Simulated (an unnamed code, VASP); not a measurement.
# Al4SbP3 in VASP and in the unnamed code

```xyz
8
Lattice="4.0366 0.0000 0.0000 0.0000 4.0366 0.0000 0.0000 0.0000 11.3945" Properties=species:S:1:pos:R:3 pbc="T T T"
P     0.0000    0.0000    2.6780
P     2.0183    2.0183    0.0000
P     0.0000    0.0000    8.7165
Al    0.0000    2.0183    1.3373
Al    2.0183    0.0000   10.0572
Al    0.0000    2.0183    7.3727
Al    2.0183    0.0000    4.0218
Sb    2.0183    2.0183    5.6973
```

Alike in both runs: task single point; functional r2SCAN; k mesh 6 × 6 × 2; no spin polarisation.

```csv
,VASP,unnamed code
version,VASP 6.6.1,unnamed code
potentials or method,"VASP PAW PBE potentials, release 64 (P, Al, Sb)","plane waves, PAW"
plane-wave cutoff (eV),520,500
occupations,"gaussian, width 0.01 eV",fixed
valence electrons in the cell,32,42
```

```csv
,VASP,unnamed code,unnamed code less VASP
gap on the k mesh at the Fermi level (eV),1.04,1.05,+0.009
pressure (GPa),-2.4,-2.2,+0.13
rms of the force components (eV/Å),0.005,0.011,+0.0060
```

VASP's potentials were made for PBE, not for r2SCAN. VASP's potentials hold 32 valence electrons a cell and the unnamed code's 42, so a difference there can come from the potentials and not from the codes.

Spin-orbit coupling is off throughout.

Cost of the runs:

- unnamed code: 9 s of wall time on 2 threads of an Arm Neoverse V2, started by `dft run input.yaml --threads 2 --pin off --max-ram 3686MiB --backend cpu --events-out ev --progress --plain --runs-dir out`.

Each run was timed once on a shared host, so it is rough. A run may also have computed things that aren't shown. The unnamed code was a development build. These times show the scale of the cost.
